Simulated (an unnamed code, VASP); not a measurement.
## Two plane-wave programs on WS2

INCAR

```
  PREC = Accurate
  ENCUT = 520
  EDIFF = 1E-6
  ISMEAR = -5
  SIGMA = 0.1
  LREAL = False
  LASPH = True
  NELM = 80
  ALGO = Normal
  ISIF = 2
  LWAVE = False
  LCHARG = False
  GGA = PS
  NBANDS = 49
```

KPOINTS

```
Automatic mesh
0
Gamma
  12 12 1
```

Contents of POSCAR:

```
WS2
1.0
    3.1829541699      0.0000000000      0.0000000000
   -1.5914770850      2.7565191702      0.0000000000
    0.0000000000      0.0000000000     28.5322178600
W S
3 6
Direct
    0.6666666667      0.3333333333      0.6592864300
    0.3333333333      0.6666666667      0.8855337800
    0.3333333333      0.6666666667      0.4343616800
    0.6666666667      0.3333333333      0.9401857300
    0.6666666667      0.3333333333      0.4890304200
    0.3333333333      0.6666666667      0.7139522100
    0.6666666667      0.3333333333      0.8308482800
    0.6666666667      0.3333333333      0.3797102500
    0.3333333333      0.6666666667      0.6046252100
```

Input for the unnamed code:

```yaml
crystal:
  lattice:
    - [3.1829541699, 0.0, 0.0]
    - [-1.591477085, 2.7565191702, 0.0]
    - [0.0, 0.0, 28.53221786]
  atoms:
    - { symbol: W, position: [0.6666666667, 0.3333333333, 0.65928643] }
    - { symbol: W, position: [0.3333333333, 0.6666666667, 0.88553378] }
    - { symbol: W, position: [0.3333333333, 0.6666666667, 0.43436168] }
    - { symbol: S, position: [0.6666666667, 0.3333333333, 0.94018573] }
    - { symbol: S, position: [0.6666666667, 0.3333333333, 0.48903042] }
    - { symbol: S, position: [0.3333333333, 0.6666666667, 0.71395221] }
    - { symbol: S, position: [0.6666666667, 0.3333333333, 0.83084828] }
    - { symbol: S, position: [0.6666666667, 0.3333333333, 0.37971025] }
    - { symbol: S, position: [0.3333333333, 0.6666666667, 0.60462521] }
basis:
  ecutwfc: 420
kpoints:
  mp_grid: { grid: [12, 12, 1] }
hamiltonian:
  xc: pbesol
scf:
  occupations: { method: tetrahedron }
output:
  forces: true
  stress: true
  eigenvalues: true
```

Alike in both runs: task single point; functional PBEsol; k mesh 12 × 12 × 1; occupations tetrahedron; no spin polarisation.

```csv
,VASP,unnamed code
version,VASP 6.6.1,unnamed code
potentials or method,"VASP PAW PBE potentials, release 64 (W_sv, S)","scalar-relativistic, plane waves, PAW"
plane-wave cutoff (eV),520,420
valence electrons in the cell,78,78
```

VASP gave:

- gap on the k mesh at the Fermi level (eV): 1.34
- least direct gap on the mesh (eV): 1.75
- rms of the force components (eV/Å): 0.042

Task: Which values does the unnamed code return?

Result: gap on the k mesh at the Fermi level (eV): 1.32; least direct gap on the mesh (eV): 1.74; rms of the force components (eV/Å): 0.051.

VASP's potentials were made for PBE, not for PBEsol. Atom by atom the forces differ by 0.010 eV/Å (rms over components). The unnamed code's warnings: band table not solved further, tetrahedron derivatives may miss energy slope.

Spin-orbit coupling is off throughout.

How long it took:

|  | unnamed code | VASP |
| --- | --- | --- |
| wall time | 9.9 s | not given |
| run on | 2 threads | 1 core |
| processor | Intel Xeon at 2.7 GHz | Intel Xeon 8259CL |
| launch command | `dft run input.yaml --threads 2 --pin off --max-ram 5120MiB --backend cpu --events-out ev --progress --plain --runs-dir out` | `mpirun -np 1 vasp_std > vasp.out` |

Each time is that of a single run on a shared host, so it is rough. A run may also have computed things that aren't shown. The unnamed code was a development build.
